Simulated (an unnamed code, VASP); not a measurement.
**MgO2 in VASP and in the unnamed code**

```
CELL_PARAMETERS angstrom
-1.58398 -2.74354 0.00000
1.58398 -2.74354 0.00000
0.00000 -3.04838 10.37064
ATOMIC_POSITIONS crystal
Mg 0.53706 0.53706 0.83330
Mg 0.24076 0.24076 0.16663
Mg 0.38891 0.38891 0.49997
O 0.85418 0.85418 0.26248
O 0.00232 0.00232 0.59582
O 0.15047 0.15047 0.92915
O 0.77549 0.77549 0.40412
O 0.92364 0.92364 0.73745
O 0.62734 0.62734 0.07078
```

Alike in both runs: task single point; functional PBEsol; k mesh 10 × 10 × 3; occupations gaussian, width 0.05 eV; no spin polarisation.

|  | VASP | unnamed code |
| --- | --- | --- |
| version | VASP 6.6.1 | unnamed code |
| potentials or method | VASP PAW PBE potentials, release 64 (Mg, O) | scalar-relativistic, plane waves, PAW |
| plane-wave cutoff (eV) | 600 | 520 |
| valence electrons in the cell | 42 | 66 |

The unnamed code gave:

* gap on the k mesh at the Fermi level (eV): none
* pressure (GPa): 0.2
* traceless stress, the component that is largest in VASP (GPa): -1.97
* rms of the force components (eV/Å): 0.436

Q: What did VASP give for the same quantities?

A: gap on the k mesh at the Fermi level (eV): none; pressure (GPa): -0.2; traceless stress, the component that is largest in VASP (GPa): -1.05; rms of the force components (eV/Å): 0.427.

VASP's potentials were made for PBE, not for PBEsol, and the unnamed code warns of the same on its side. Atom by atom the forces differ by 0.092 eV/Å (rms over components). A gap of «none» marks a metal or a gap that the smearing closes. VASP's potentials hold 42 valence electrons a cell and the unnamed code's 66, so a difference there can come from the potentials and not from the codes.

Time and hardware:

- unnamed code: 37 s of wall time on 2 threads of an Arm Neoverse N1, started by `dft run input.yaml --threads 2 --pin off --max-ram 4096MiB --backend cpu --events-out ev --progress --plain --runs-dir out`.

Each time is that of a single run on a host shared with other jobs, which can slow it. A run may also have computed things that aren't shown. The unnamed code was a development build. These times show the scale of the cost.
